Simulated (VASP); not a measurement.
Wanted: the native input for a VASP 6.6.1 run.

```yaml
Task: single point
Functional: PBE
Dispersion: D3(BJ)
Potentials_or_basis: VASP PAW PBE potentials, release 64 (Mg, O)
Cutoff: 520 eV
k_mesh: 9 × 9 × 1
Occupations: gaussian, width 0.05 eV
Spin: no spin polarisation
Dipole_correction: yes
Further_INCAR_settings: ALGO = Normal; EDIFF = 1e-06; NBANDS = 16; NELMDL = -8
```

The structure of MgO lies in POSCAR:

```
MgO
1.0
    3.2945171183      0.0000000000      0.0000000000
   -1.6472585592      2.8531355176      0.0000000000
    0.0000000000      0.0000000000     17.5000000000
Mg O
2 2
Direct
    0.3333333333      0.6666666667      0.2571428571
    0.3333333333      1.1666666667      0.4971428571
    0.6666666667      0.3333333333      0.2571428571
    0.6666666667      0.8333333333      0.4971428571
```

This cell differs from its parent crystal: layers slid over each other.

One way to write it, as run:

INCAR

```
PREC = Accurate
ENCUT = 520
EDIFF = 1E-6
ISMEAR = 0
SIGMA = 0.05
LREAL = F
LASPH = T
NELM = 120
ALGO = Normal
ISIF = 2
LWAVE = F
LCHARG = F
LDIPOL = T
IDIPOL = 3
DIPOL = 0.5 0.5 0.377
GGA = PE
IVDW = 12
NBANDS = 16
GGA_COMPAT = F
NELMDL = -8
```

KPOINTS

```
regular mesh
0
Gamma
  9 9 1
```

Potentials or basis: VASP PAW PBE potentials, release 64 (Mg, O).

Run with:

```sh
$ cat potpaw_PBE.64/Mg/POTCAR potpaw_PBE.64/O/POTCAR > POTCAR
$ mpirun -np 1 vasp_std > vasp.out
```

Results of the run:

```json
{
  "Largest force": "0.097 eV/Å",
  "Band gap on the k mesh": "2.99 eV (least direct gap 3.34 eV)",
  "Dispersion energy per atom": "-0.104 eV"
}
```

Caveat: the cell differs from its parent crystal (layers slid over each other).

It took 69 s on 1 thread of Intel Xeon 8481C, with other jobs on the host, peak memory 0.34 GiB.
